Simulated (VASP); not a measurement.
CeO2:

```xyz
3
Lattice="0.0000 2.7337 2.7337 2.7337 0.0000 2.7337 2.7337 2.7337 0.0000" Properties=species:S:1:pos:R:3 pbc="T T T"
Ce    0.0000    0.0000    0.0000
O     1.3669    1.3669    1.3669
O     4.1006    4.1006    4.1006
```

| Quantity | Value |
| --- | --- |
| Program | VASP 6.6.1 |
| Task | relaxation of cell and atoms |
| Functional | PBEsol |
| Potentials or basis | VASP PAW PBE potentials, release 64 (Ce, O) |
| Cutoff | 600 eV |
| k mesh | 8 × 8 × 8 |
| Occupations | gaussian, width 0.02 eV |
| Spin | no spin polarisation |

At the start: pressure -6.8 GPa; volume 13.62 Å³/atom.

Task: Where does the relaxation end?

Result: Over 6 steps the energy falls by 11.5 meV/atom and the volume is 13.10 Å³/atom (-3.8 %); space group Fm-3m (No. 225, to 0.1 Å) before and after.

The path:
```tsv
step	energy change (eV)	largest force (eV/Å)	pressure (GPa)	volume (Å³)
1	0.0000	0.0000	-6.84	40.86
2	0.0186	0.0000	9.93	37.52
3	-0.0345	0.0000	-0.08	39.32
4	-0.0345	0.0000	0.08	39.29
5	-0.0345	0.0000	-0.08	39.32
6	-0.0345	0.0000	0.00	39.30
```

Final structure:
```xyz
3
Lattice="0.0000 2.6985 2.6985 2.6985 0.0000 2.6985 2.6985 2.6985 0.0000" Properties=species:S:1:pos:R:3 pbc="T T T"
Ce    0.0000    0.0000    0.0000
O     1.3493    1.3493    1.3493
O     4.0478    4.0478    4.0478
```

Caveat: the PAW data sets were made with another functional, which shifts forces and pressure a little.

Time and hardware: the PBEsol cell relaxation behind this (3 atoms in its input) took 61 s of wall time on one MPI rank of Intel Xeon 8481C. Launch command: `mpirun -np 1 vasp_std > vasp.out`. The host was shared with other jobs.
